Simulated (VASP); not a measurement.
Runs of VASP 6.6.1 on KTaO3. The structure is that of space group Pm-3m (No. 221), or close to it. The cells are those of the table. 

```tsv
task	level	potentials or basis	cell	k mesh	cutoff (eV)	grid for exact exchange (PRECFOCK)	share of exact exchange	screening parameter	gap on the mesh (eV)	pressure (GPa)
single point	r2SCAN	VASP PAW PBE potentials, release 64 (K_sv, Ta_sv_GW, O)	a = 3.990, b = 3.990, c = 3.831 Å, 5 atoms	6 × 6 × 6	770	-	-	-	(b)	10.4
single point	r2SCAN	VASP PAW PBE potentials, release 64 (K_sv, Ta_sv_GW, O)	a = 3.990, b = 3.990, c = 3.950 Å, 5 atoms	6 × 6 × 6	770	-	-	-	2.62	2.4
single point	r2SCAN	VASP PAW PBE potentials, release 64 (K_sv, Ta_sv_GW, O)	a = 3.990, b = 3.990, c = 4.110 Å, 5 atoms	6 × 6 × 6	770	-	-	-	2.50	(a)
dielectric tensor	r2SCAN	VASP PAW PBE potentials, release 64 (K_sv, Ta_pv, O)	a = 3.990, b = 3.990, c = 4.070 Å, 5 atoms	6 × 6 × 6	520	-	-	-	2.52	-
single point	HSE06	VASP PAW PBE potentials, release 64 (K_sv, Ta_pv, O)	a = 3.990, b = 3.990, c = 3.950 Å, 5 atoms	4 × 4 × 4	520	Fast	0.25	0.2079 1/Å	3.48	(c)
```

Alike in all rows: no spin polarisation; smearing gaussian 0.01 eV.

Problem. Fill in the values left out.

Solution. (a) -5.4; (b) 2.63; (c) 2.0.

Caveats: the PAW data sets were made with another functional, which shifts forces and pressure a little; spin-orbit coupling is left out, which moves the levels of the heavy elements; the stress differs along the axes, from 4 to 23 GPa (at least some runs); the stress differs along the axes, from -12 to -2 GPa (at least some runs).

A k mesh can miss the band edges, and the runs leave out spin-orbit coupling on Ta.

The runs don't all hold the same shells in valence.

Cost: 5 timed runs behind this (inputs of 5 atoms) took 2.9 min to 1.7 h of wall time each (median 5.2 min), on 1 to 4 MPI ranks of various AMD EPYC and Intel Xeon processors. For example: r2SCAN single point (3 runs), 2.9 to 5.2 min each on one MPI rank; HSE06 single point, 7.6 min on 4 MPI ranks. Launch command of the longest: `mpirun -np 1 vasp_std > vasp.out`. The times give a sense of scale, and aren't a controlled comparison. The hosts were shared, so the times are rough.
